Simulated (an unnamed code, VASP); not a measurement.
# One calculation of SnSe2, two programs

```
Sn Se
1.0
     3.67798    0.00000    0.00000
    -1.83899    3.25023    0.00000
     0.00000    0.00000   32.00000
Sn Se
1 2
Direct
  0.00113 0.00226 0.50000
  0.33277 0.66553 0.55404
  0.33277 0.66553 0.44596
```

Alike in both runs: task single point; functional PBE; dispersion D3(BJ); k mesh 12 × 12 × 1; occupations gaussian, width 0.1 eV; no spin polarisation.

|  | VASP | unnamed code |
| --- | --- | --- |
| version | VASP 6.6.1 | unnamed code |
| potentials or method | VASP PAW PBE potentials, release 64 (Sn_d, Se), cutoff 400 eV | scalar-relativistic, plane waves, PAW |
| valence electrons in the cell | 26 | 46 |

The unnamed code gave:

* gap on the k mesh at the Fermi level (eV): none
* rms of the force components (eV/Å): 0.001

Q: Estimate VASP's values.

A: gap on the k mesh at the Fermi level (eV): none; rms of the force components (eV/Å): 0.008.

Atom by atom the forces differ by 0.008 eV/Å (rms over components). A gap of «none» marks a metal or a gap that the smearing closes. VASP's potentials hold 26 valence electrons a cell and the unnamed code's 46, so a difference there can come from the potentials and not from the codes.

Run times:

- unnamed code: 43 s of wall time on 1 thread of an AMD EPYC 7R13 (Zen 3), started by `dft run input.yaml --threads 1 --pin off --max-ram 2560MiB --backend cpu --events-out ev --progress --plain --runs-dir out`.

Each run was timed once on a host shared with other jobs, which can slow it. A time includes anything else that the run computed. The unnamed code was a development build.
